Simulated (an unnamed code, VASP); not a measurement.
## One calculation of Ge, two programs

```xyz
3
Lattice="2.5447 0.0000 0.0000 0.0000 4.2795 0.0000 0.0000 0.0000 5.1890" Properties=species:S:1:pos:R:3 pbc="T T T"
Ge    0.0000    0.0000    1.3276
Ge    0.0000    0.0000    3.8614
Ge    0.0000    2.1398    0.0000
```

Alike in both runs: task single point; functional PBE; k mesh 6 × 4 × 4; occupations gaussian, width 0.1 eV; no spin polarisation.

|  | VASP | unnamed code |
| --- | --- | --- |
| version | VASP 6.6.1 | unnamed code |
| potentials or method | VASP PAW PBE potentials, release 64 (Ge_d) | scalar-relativistic, plane waves, PAW |
| plane-wave cutoff (eV) | 520 | 420 |
| valence electrons in the cell | 42 | 42 |

The unnamed code gave:

```
gap on the k mesh at the Fermi level (eV)                     : none
pressure (GPa)                                                : 16.3
traceless stress, the component that is largest in VASP (GPa) : 2.94
rms of the force components (eV/Å)                            : 0.629
```

Problem. What did VASP give for the same quantities?

Solution. gap on the k mesh at the Fermi level (eV): none; pressure (GPa): 16.4; traceless stress, the component that is largest in VASP (GPa): 2.97; rms of the force components (eV/Å): 0.633.

Atom by atom the forces differ by 0.004 eV/Å (rms over components). A gap of «none» marks a metal or a gap that the smearing closes. The functional is the same, so the differences come from potentials, cutoffs and numerics.

The k mesh is coarse, so the values compare programs but aren't converged.

How long it took:

|  | VASP | unnamed code |
| --- | --- | --- |
| wall time | not given | 2.5 s |
| run on | 1 core | 1 thread |
| processor | Intel Xeon 6975P-C (Granite Rapids) | Arm Neoverse V2 |
| launch command | `mpirun -np 1 vasp_std > vasp.out` | `dft run input.yaml --threads 1 --pin off --max-ram 2560MiB --backend cpu --events-out ev --progress --plain --runs-dir out` |

Each run was timed once on a host shared with other jobs, which can slow it. A time includes anything else that the run computed. The unnamed code was a development build.
